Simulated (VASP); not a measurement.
# HC4 in VASP: notebook

HC4 is run at these levels: PBE+D3(BJ); tasks: single point.

All numbers are computed with VASP 6.6.1; they aren't measurements. Logs are shortened: lines on timing, memory, paths and dates and some standing lists are left out, and cuts for length are marked.

## 1. The cell of the first run

The cell holds a slab with vacuum, 10 atoms: a = 4.931 Å, b = 4.931 Å, c = 18.000 Å, α = 90.00°, β = 90.00°, γ = 120.00°.

## 2. Single point, PBE+D3(BJ)

Input file INCAR:

```
ALGO = Normal ; DIPOL = 0.5 0.5 0.227
EDIFF = 1E-7 ; ENCUT = 520
GGA = PE ; IDIPOL = 3
ISIF = 2 ; ISMEAR = 0
IVDW = 12 ; LASPH = True
LCHARG = False ; LDIPOL = True
LREAL = False ; LWAVE = False
NBANDS = 28 ; NELM = 100
PREC = Accurate ; SIGMA = 0.1
```

Input file KPOINTS:

```
k-points
0
Gamma
  6 6 1
```

Input file POSCAR:

```
HC4
1.0
    4.9314011428      0.0000000001      0.0000000000
   -2.4657005715      4.2707186659      0.0000000000
    0.0000000000      0.0000000000     18.0000000000
C H
8 2
Direct
    0.1666666667      0.3333333333      0.2222222222
    0.1666666667      0.8333333333      0.2222222222
    0.6666666667      0.3333333333      0.2222222222
    0.6666666667      0.8333333333      0.2222222222
    0.3333333333      0.1666666667      0.2222222222
    0.3333333333      0.6666666667      0.2222222222
    0.8333333333      0.1666666667      0.2222222222
    0.8333333333      0.6666666667      0.2222222222
    0.1568211181      0.1568221095      0.2472222222
    0.3431788819      0.3431778905      0.2472222222
```

Potentials or basis: VASP PAW PBE potentials, release 64 (C, H).

The run is started by

```sh
$ cat potpaw_PBE.64/C/POTCAR potpaw_PBE.64/H/POTCAR > POTCAR
$ mpirun -np 1 vasp_std > vasp.out
```

OUTCAR:

```text
EDIFF = 1E-7
   ENCUT = 520
   GGA = PE
   ISIF = 2
   ISMEAR = 0
   IVDW = 12
   LASPH = True
   LREAL = False
   NELM = 100
   PREC = Accurate
 IVDW          = 12

 ion  position               nearest neighbor table
   1  0.167  0.333  0.222-   9 0.96  10 0.96   5 1.42   7 1.42   6 1.42
   2  0.167  0.833  0.222-   6 1.42   8 1.42   5 1.42
   3  0.667  0.333  0.222-   7 1.42   5 1.42   8 1.42
   4  0.667  0.833  0.222-   8 1.42   6 1.42   7 1.42
   5  0.333  0.167  0.222-  10 0.96   9 0.96   1 1.42   3 1.42   2 1.42
   6  0.333  0.667  0.222-   2 1.42   4 1.42   1 1.42
   7  0.833  0.167  0.222-   3 1.42   1 1.42   4 1.42
   8  0.833  0.667  0.222-   4 1.42   2 1.42   3 1.42
   9  0.157  0.157  0.247-   1 0.96   5 0.96
  10  0.343  0.343  0.247-   5 0.96   1 0.96

  LATTYP: Found a hexagonal cell.
 ALAT       =     4.9314011428
 C/A-ratio  =     3.6500782392

  Lattice vectors:

 A1 = (   4.9314011428,   0.0000000001,   0.0000000000)
 A2 = (  -2.4657005715,   4.2707186659,   0.0000000000)
 A3 = (   0.0000000000,   0.0000000000,  18.0000000000)

Analysis of symmetry for initial positions (statically):
=====================================================================
 Subroutine PRICEL returns:
 Original cell was already a primitive cell.

 Routine SETGRP: Setting up the symmetry group for a
 hexagonal supercell.

 Subroutine GETGRP returns: Found  4 space group operations
 (whereof  2 operations were pure point group operations)
 out of a pool of 24 trial point group operations.

The static configuration has the point symmetry C_1h.
 The point group associated with its full space group is C_2v.

Analysis of symmetry for dynamics (positions and initial velocities):
=====================================================================
 Subroutine PRICEL returns:
 Original cell was already a primitive cell.

 Routine SETGRP: Setting up the symmetry group for a
 hexagonal supercell.

 Subroutine GETGRP returns: Found  4 space group operations
 (whereof  2 operations were pure point group operations)
 out of a pool of 24 trial point group operations.

The dynamic configuration has the point symmetry C_1h.
 The point group associated with its full space group is C_2v.

 Subroutine INISYM returns: Found  4 space group operations
 (whereof  2 operations are pure point group operations),
 and found     1 'primitive' translations

----------------------------------------------------------------------------------------

                                     Primitive cell

  volume of cell :     379.0913

  direct lattice vectors                    reciprocal lattice vectors
     4.931401143  0.000000000  0.000000000     0.202782124  0.117076314  0.000000000
    -2.465700572  4.270718666  0.000000000    -0.000000000  0.234152628  0.000000000
     0.000000000  0.000000000 18.000000000     0.000000000  0.000000000  0.055555556

  length of vectors
     4.931401143  4.931401143 18.000000000     0.234152628  0.234152628  0.055555556

  position of ions in fractional coordinates (direct lattice)
     0.166666667  0.333333333  0.222222222
     0.166666667  0.833333333  0.222222222
     0.666666667  0.333333333  0.222222222
     0.666666667  0.833333333  0.222222222
     0.333333333  0.166666667  0.222222222
     0.333333333  0.666666667  0.222222222
     0.833333333  0.166666667  0.222222222
     0.833333333  0.666666667  0.222222222
     0.156821118  0.156822109  0.247222222
     0.343178882  0.343177891  0.247222222

  ion indices of the primitive-cell ions
   primitive index   ion index
                 1           1
                 2           2
                 3           3
                 4           4
                 5           5
                 6           6
                 7           7
                 8           8
                 9           9
                10          10

----------------------------------------------------------------------------------------

 KPOINTS: k-points

Automatic generation of k-mesh.
 Grid dimensions read from file:
 generate k-points for:    6    6    1

 Generating k-lattice:

  Cartesian coordinates                     Fractional coordinates (reciprocal lattice)
     0.033797021  0.019512719  0.000000000     0.166666667  0.000000000  0.000000000
    -0.000000000  0.039025438  0.000000000     0.000000000  0.166666667  0.000000000
     0.000000000  0.000000000  0.055555556     0.000000000  0.000000000  1.000000000

  Length of vectors
     0.039025438  0.039025438  0.055555556

  Shift w.r.t. Gamma in fractional coordinates (k-lattice)
     0.000000000  0.000000000  0.000000000

 Subroutine IBZKPT returns following result:
 ===========================================

 Found     13 irreducible k-points:

 Following reciprocal coordinates:
            Coordinates               Weight
  0.000000  0.000000  0.000000      1.000000
  0.166667  0.000000  0.000000      4.000000
 -0.166667  0.166667  0.000000      2.000000
  0.333333  0.000000  0.000000      4.000000
 -0.333333  0.333333  0.000000      2.000000
  0.500000  0.000000  0.000000      2.000000
  0.500000  0.500000  0.000000      1.000000
  0.166667  0.166667  0.000000      2.000000
 -0.166667  0.333333  0.000000      4.000000
  0.333333  0.166667  0.000000      4.000000
 -0.166667  0.500000  0.000000      4.000000
  0.500000  0.333333  0.000000      4.000000
  0.333333  0.333333  0.000000      2.000000
   k-points           NKPTS =     13   k-points in BZ     NKDIM =     13   number of bands    NBANDS=     28
   number of dos      NEDOS =    301   number of ions     NIONS =     10
   total plane-waves  NPLWV = 224000
   dimension x,y,z NGX =    40 NGY =   40 NGZ =  140
   dimension x,y,z NGXF=    80 NGYF=   80 NGZF=  280
   ions per type =               8   2
   NGX,Y,Z   is equivalent  to a cutoff of  13.48, 13.48, 12.93 a.u.
   NGXF,Y,Z  is equivalent  to a cutoff of  26.97, 26.97, 25.86 a.u.
 SYSTEM =  unknown system
   PREC   = accura    normal or accurate (medium, high low for compatibility)
   ISTART =      0    job   : 0-new  1-cont  2-samecut
   ICHARG =      2    charge: 1-file 2-atom 10-const
   ISPIN  =      1    spin polarized calculation?
   LNONCOLLINEAR =      F non collinear calculations
   LSORBIT =      F    spin-orbit coupling
   LASPH  =      T    aspherical Exc in radial PAW
   ENCUT  =  520.0 eV  38.22 Ry    6.18 a.u.   9.17  9.17 33.47*2*pi/ulx,y,z
   NELM   =    100;   NELMIN=  2; NELMDL= -5     # of ELM steps
   EDIFF  = 0.1E-06   stopping-criterion for ELM
   LREAL  =      F    real-space projection
   EDIFFG = 0.1E-05   stopping-criterion for IOM
   NSW    =      0    number of steps for IOM
   IBRION =     -1    ionic relax: 0-MD 1-quasi-New 2-CG
   NFREE  =      0    steps in history (QN), initial steepest desc. (CG)
   ISIF   =      2    stress and relaxation
   ISYM   =      2    0-nonsym 1-usesym 2-fastsym
   POTIM  = 0.5000    time-step for ionic-motion
   TEBEG  =    0.0;   TEEND  =   0.0 temperature during run
   PSTRESS=    0.0 pullay stress
   NELECT =      34.0000    total number of electrons
   NUPDOWN=      -1.0000    fix difference up-down
   EMIN   =  10.00;   EMAX   =-10.00  energy-range for DOS
   EFERMI =   0.00;   METHOD = LEGACY
   ISMEAR =     0;   SIGMA  =   0.10  broadening in eV -4-tet -1-fermi 0-gaus
   EFERMI_NEDOS =   21; number of points for ismear=-14 and -15
   IALGO  =     38    algorithm
   IMIX   =      4    mixing-type and parameters
     AMIX     =   0.40;   BMIX     =  1.00
     AMIX_MAG =   1.60;   BMIX_MAG =  1.00
  volume/ion in A,a.u.               =      37.91       255.82
  Fermi-wavevector in a.u.,A,eV,Ry     =   0.732802  1.384795  7.306308  0.536999
  Thomas-Fermi vector in A             =   1.825354
   LORBIT       =      0    0 simple, 1 ext, 2 COOP (PROOUT), +10 PAW based schemes
   GGA     = PE    functional components
   LHFCALC =     F    Hartree Fock is set to
   AEXX    =    0.0000 exact exchange contribution
   IVDW    =    12    specifies the selected vdW correction
   LEPSILON=     F    determine dielectric tensor
   LRPA    =     F    only Hartree local field effects (RPA)
 non-spin polarized calculation
 Gauss-broadening in eV      SIGMA  =   0.10
  energy-cutoff  :      520.00
  volume of cell :      379.09
 maximum number of plane-waves:     10258
 NGX is ok and might be reduce to    40

 dipolmoment           0.000000      0.000000      0.000002 electrons x Angstroem

 number of electron      33.9999998 magnetization

 dipolmoment           0.000000      0.000000     -0.096545 electrons x Angstroem

 Free energy of the ion-electron system (eV)
  ---------------------------------------------------
  ext. energy  EPLUGINS =         0.00000000
  ---------------------------------------------------
  free energy    TOTEN  =       -64.81746099 eV

  energy without entropy =      -64.81149471  energy(sigma->0) =      -64.81447785

 E-fermi :  -1.2187     XC(G=0):  -2.4590

 val. band max:       -1.3988098242   @ k =   0.1667   0.0000   0.0000
 cond. band min:      -1.1777136205   @ k =  -0.3333   0.3333   0.0000
 fundamental gap:      0.2210962037
 Fermi energy:        -1.2186887828

 k-point     1 :       0.0000    0.0000    0.0000
  band No.  band energies     occupation
      1     -28.4829      2.00000
      2     -20.6775      2.00000
      3     -18.2762      2.00000
      4     -17.6216      2.00000
      5     -17.0576      2.00000
      6     -16.2385      2.00000
[... 20 lines left out ...]
     27       4.0660      0.00000
     28       5.2340      0.00000
[... 342 lines left out ...]
 k-point    13 :       0.3333    0.3333    0.0000
  band No.  band energies     occupation
      1     -28.4255      2.00000
      2     -20.6581      2.00000
      3     -20.3808      2.00000
      4     -17.3299      2.00000
      5     -15.7498      2.00000
      6     -15.5709      2.00000
[... 20 lines left out ...]
     27       4.3949      0.00000
     28       4.6199      0.00000

------------------------ aborting loop because EDIFF is reached ----------------------------------------

 vacuum level on the upper side and lower side of the slab       (xc-potential included)        -0.411         0.394

 Edisp (eV)   -0.80299

 E8    (eV) :    -0.2417

  FORCE on cell =-STRESS in cart. coord.  units (eV):
  Direction    XX          YY          ZZ          XY          YZ          ZX
  --------------------------------------------------------------------------------------
  -------------------------------------------------------------------------------------
  Total      25.92942    21.74062    10.79667    -3.62761     0.00000     0.00000
  in kB     109.58713    91.88375    45.63063   -15.33158     0.00000     0.00000
  external pressure =       82.37 kB  Pullay stress =        0.00 kB

 VOLUME and BASIS-vectors are now :
 -----------------------------------------------------------------------------
  energy-cutoff  :      520.00
  volume of cell :      379.09
      direct lattice vectors                 reciprocal lattice vectors
     4.931401143  0.000000000  0.000000000     0.202782124  0.117076314  0.000000000
    -2.465700572  4.270718666  0.000000000    -0.000000000  0.234152628  0.000000000
     0.000000000  0.000000000 18.000000000     0.000000000  0.000000000  0.055555556

 POSITION                                       TOTAL-FORCE (eV/Angst)
 -----------------------------------------------------------------------------------
      0.00000      1.42357      4.00000       -14.592393      8.424922    -11.472992
     -1.23285      3.55893      4.00000        -0.199572     -2.614683     -0.240839
      2.46570      1.42357      4.00000         2.164596      1.480176     -0.240839
      1.23285      3.55893      4.00000         0.009234     -0.005331     -0.162236
      1.23285      0.71179      4.00000        14.592393     -8.424922    -11.472992
     -0.00000      2.84715      4.00000         0.199572      2.614683     -0.240839
      3.69855      0.71179      4.00000        -2.164596     -1.480176     -0.240839
      2.46570      2.84715      4.00000        -0.009234      0.005331     -0.162236
      0.38667      0.66974      4.45000        -6.483469    -11.229698     12.116905
      0.84618      1.46562      4.45000         6.483469     11.229698     12.116905
 -----------------------------------------------------------------------------------
    total drift:                               -0.001671      0.003398      0.000648

  FREE ENERGIE OF THE ION-ELECTRON SYSTEM (eV)
  ---------------------------------------------------
  free  energy   TOTEN  =       -65.6204530757 eV

  energy  without entropy=      -65.6144867971  energy(sigma->0) =      -65.61746994

 vacuum level on the upper side and lower side of the slab         1.351         2.179
```

Run time: 6.6 min. Hardware: 1 thread of Intel Xeon 6975P-C (Granite Rapids), shared host; peak memory 0.53 GiB.

What came out:

```
Free energy                : -65.6205 eV
Largest force              : 20.385 eV/Å
Band gap on the k mesh     : zero (bands 17 and 18 overlap by 0.88 eV)
Dispersion energy per atom : -0.080 eV
```

Forces in eV/Å, atoms in the order of the input:
```
C   -14.592   8.425 -11.473
C    -0.200  -2.615  -0.241
C     2.165   1.480  -0.241
C     0.009  -0.005  -0.162
C    14.592  -8.425 -11.473
C     0.200   2.615  -0.241
C    -2.165  -1.480  -0.241
C    -0.009   0.005  -0.162
H    -6.483 -11.230  12.117
H     6.483  11.230  12.117
```

## 3. Single point, PBE+D3(BJ)

Input file INCAR:

```
SYSTEM = HC4
  PREC = Accurate
  ENCUT = 520
  EDIFF = 1E-7
  ISMEAR = 0
  SIGMA = 0.1
  LREAL = .False.
  LASPH = .True.
  NELM = 80
  ALGO = Normal
  ISIF = 2
  LWAVE = .False.
  LCHARG = .True.
  LDIPOL = .True.
  IDIPOL = 3
  DIPOL = 0.5 0.5 0.234
  GGA = PE
  IVDW = 12
  LELF = .True.
  LVHAR = .True.
  LVACPOTAV = .True.
  NBANDS = 28
```

Input file KPOINTS:

```
Automatic mesh
0
Gamma
  6 6 1
  0 0 0
```

Changes to POSCAR since step 2:

```diff
@@ -16,3 +16,3 @@
     0.8333333333      0.6666666667      0.2222222222
-    0.1568211181      0.1568221095      0.2472222222
-    0.3431788819      0.3431778905      0.2472222222
+    0.1568211181      0.1568221095      0.2827777778
+    0.3431788819      0.3431778905      0.2827777778
```

Potentials or basis: VASP PAW PBE potentials, release 64 (C, H).

The run is started by

```sh
$ cat potpaw_PBE.64/C/POTCAR potpaw_PBE.64/H/POTCAR > POTCAR
$ mpirun -np 1 vasp_std > vasp.out
```

Wall time 7 min (1 thread of Intel Xeon 6975P-C (Granite Rapids), shared host); peak memory 0.53 GiB.

It converged, with:

| Item | Value |
| --- | --- |
| Free energy | -74.3718 eV |
| Largest force | 5.374 eV/Å |
| Band gap on the k mesh | zero (bands 17 and 18 overlap by 0.88 eV) |
| Dispersion energy per atom | -0.080 eV |

Forces in eV/Å, atoms in the order of the input:
```
C   -3.883  2.242 -2.964
C   -0.396 -0.849 -0.545
C    0.537  0.768 -0.545
C   -0.346  0.200  0.066
C    3.883 -2.242 -2.964
C    0.396  0.849 -0.545
C   -0.537 -0.768 -0.545
C    0.346 -0.200  0.066
H   -0.079 -0.137  3.987
H    0.079  0.137  3.987
```

Levels at points of the mesh, in eV from the Fermi level:
```
           k point  band 14  band 15  band 16  band 17  band 18  band 19  band 20  band 21
(0.00, 0.00, 0.00)    -4.00    -3.73    -3.06    -0.94    -0.50     0.31     1.25     3.12
(0.50, 0.00, 0.00)    -5.71    -4.41    -4.06    -0.35     1.38     2.15     3.00     4.60
(0.50, 0.50, 0.00)    -5.94    -4.76    -3.74     0.39     1.11     1.96     3.92     4.07
```

The gap in the log of VASP goes by the Fermi energy; the results here count the filled bands.